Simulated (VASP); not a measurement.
Set up this calculation in VASP 6.6.1, as the native input.

```yaml
Task: single point
Functional: r2SCAN
Potentials_or_basis: VASP PAW PBE potentials, release 64 (Na_pv, H, F)
Cutoff: 520 eV
k_mesh: 8 × 8 × 8
Occupations: gaussian, width 0.01 eV
Spin: no spin polarisation
Dipole_correction: no
Further_INCAR_settings: ALGO = Normal; EDIFF = 1e-06; NBANDS = 19
```

NaHF2:

```
Na H F
1.0
     1.55225    0.89619    4.59413
    -1.55225    0.89619    4.59413
     0.00000   -1.79238    4.59413
Na H F
1 1 2
Direct
  0.00000 0.00000 0.00000
  0.50000 0.50000 0.50000
  0.41894 0.41894 0.41894
  0.58106 0.58106 0.58106
```

The input as run:

POSCAR

```
NaHF2
1.0
    1.5522505358      0.8961922647      4.5941284130
   -1.5522505358      0.8961922647      4.5941284130
    0.0000000000     -1.7923845294      4.5941284130
Na H F
1 1 2
Direct
    0.0000000000      0.0000000000      0.0000000000
    0.5000000000      0.5000000000      0.5000000000
    0.4189412697      0.4189412697      0.4189412697
    0.5810587303      0.5810587303      0.5810587303
```

INCAR.step1

```
PREC     = Accurate       # precision mode
ENCUT    = 520            # plane-wave cutoff, eV
ISMEAR   = 0              # smearing method
SIGMA    = 0.01           # smearing width, eV
LREAL    = F              # projectors in reciprocal space
LASPH    = T              # aspherical terms in the spheres
NELM     = 60             # most SCF steps
NBANDS   = 19             # bands
GGA      = PE             # functional
ALGO     = Normal         # electronic algorithm
EDIFF    = 1E-4           # SCF threshold, eV
LWAVE    = T              # write WAVECAR
LCHARG   = F              # write CHGCAR
```

INCAR.step2

```
PREC     = Accurate       # precision mode
ENCUT    = 520            # plane-wave cutoff, eV
EDIFF    = 1E-6           # SCF threshold, eV
ISMEAR   = 0              # smearing method
SIGMA    = 0.01           # smearing width, eV
LREAL    = F              # projectors in reciprocal space
LASPH    = T              # aspherical terms in the spheres
NELM     = 60             # most SCF steps
ALGO     = Normal         # electronic algorithm
ISIF     = 2              # what is computed and relaxed
LWAVE    = F              # write WAVECAR
LCHARG   = F              # write CHGCAR
METAGGA  = R2SCAN         # meta-GGA
LMIXTAU  = T            
NBANDS   = 19             # bands
ISTART   = 1
```

KPOINTS

```
regular mesh
0
Gamma
  8 8 8
```

Potentials or basis: VASP PAW PBE potentials, release 64 (Na_pv, H, F).

Launch:

```sh
$ cat potpaw_PBE.64/Na_pv/POTCAR potpaw_PBE.64/H/POTCAR potpaw_PBE.64/F/POTCAR > POTCAR
$ cp INCAR.step1 INCAR
$ mpirun -np 1 vasp_std > vasp.out
$ cp INCAR.step2 INCAR
$ mpirun -np 1 vasp_std > vasp.out
```

It gave:

The pressure is 9.7 GPa, the largest force is 0.101 eV/Å and the band gap on the k mesh is 8.56 eV (least direct gap 8.81 eV).

Caveat: the cell stands under pressure; the PAW data sets were made with another functional, which shifts forces and pressure a little.

Wall time 6.3 min on 1 thread of Intel Xeon 8481C, on a shared host, peak memory 0.27 GiB.
